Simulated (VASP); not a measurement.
Input of a VASP 6.6.1 run:

Contents of INCAR:

```
SYSTEM = Ni
PREC = Accurate ; ENCUT = 520
EDIFF = 1E-6 ; ISMEAR = -1
SIGMA = 0.1 ; LREAL = .FALSE.
LASPH = .TRUE. ; NELM = 150
ALGO = Normal ; ISIF = 2
LWAVE = .FALSE. ; LCHARG = .FALSE.
LNONCOLLINEAR = .TRUE. ; MAGMOM = 0 0 0.6 0 0 0.6 0 0 0.6 0 0 0.6
LORBIT = 11 ; LMAXMIX = 4
GGA = CA ; NBANDS = 54
```

KPOINTS

```
Automatic mesh
0
G
  9 9 9
  0 0 0
```

Contents of POSCAR:

```
Ni
1.0
    3.5238700000      0.0000000000      0.0000000000
    0.0000000000      3.5238700000      0.0000000000
    0.0000000000      0.0000000000      3.5238700000
Ni
4
Direct
    0.0000000000      0.0000000000      0.0000000000
    0.5000000000      0.5000000000      0.0000000000
    0.5000000000      0.0000000000      0.5000000000
    0.0000000000      0.5000000000      0.5000000000
```

Potentials or basis: VASP PAW LDA potentials, release 64 (Ni).

Run with:

```sh
$ cat potpaw_LDA.64/Ni/POTCAR > POTCAR
$ mpirun -np 1 vasp_ncl > vasp.out
```

Q: Predict the net moment.

A: 2.31 μB per cell.

Q: Predict the band gap on the k mesh.

A: Zero (bands 40 and 41 overlap by 0.66 eV).

Moments on the atoms (μB; x, y, z):
```
Ni  0.00 0.00 0.58
Ni  0.00 0.00 0.58
Ni  0.00 0.00 0.58
Ni  0.00 0.00 0.58
```

Caveat: the cell stands under tension.

Cost: the LDA single point behind this (4 atoms in its input) took 13 min on one MPI rank of AMD EPYC 7R13. The host was shared with other jobs, which can slow a run.
